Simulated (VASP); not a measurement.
The system is GaN.

```
CELL_PARAMETERS angstrom
0.00000 1.99250 1.99250
1.99250 0.00000 1.99250
1.99250 1.99250 0.00000
ATOMIC_POSITIONS crystal
Ga 0.50000 0.50000 0.50000
N 0.00000 0.00000 0.00000
```

Base run:

- Program: VASP 6.6.1
- Functional: r2SCAN
- Potentials or basis: VASP PAW PBE potentials, release 64 (Ga_d, N)
- Cutoff: 660 eV
- k mesh: 13 × 13 × 13
- Occupations: fermi-dirac, width 0.02 eV
- Spin: no spin polarisation

Its results: band gap on the k mesh 2.49 eV (least direct gap 5.89 eV); pressure 63.1 GPa.

Task: The run is repeated on the same cell with these changes: functional from r2SCAN to LDA; potentials or basis from VASP PAW PBE potentials, release 64 (Ga_d, N) to VASP PAW LDA potentials, release 64 (Ga_d, N); cutoff from 660 eV to 600 eV. What comes out?

Result: Band gap on the k mesh 1.73 eV (least direct gap 5.31 eV); pressure 52.1 GPa.

Caveats: the cell stands under pressure; an odd mesh through Γ misses points on the zone boundary, where band edges can lie; the PAW data sets were made with another functional, which shifts forces and pressure a little (at least some runs).

Wall times with 2 atoms in the input: LDA single point, 14 s; r2SCAN single point, 69 s. They ran on one MPI rank of Intel Xeon Platinum 8259CL (Skylake/Cascade Lake). Launch command: `mpirun -np 1 vasp_std > vasp.out`. The times give a sense of scale, and aren't a controlled comparison. The hosts were shared with other jobs.
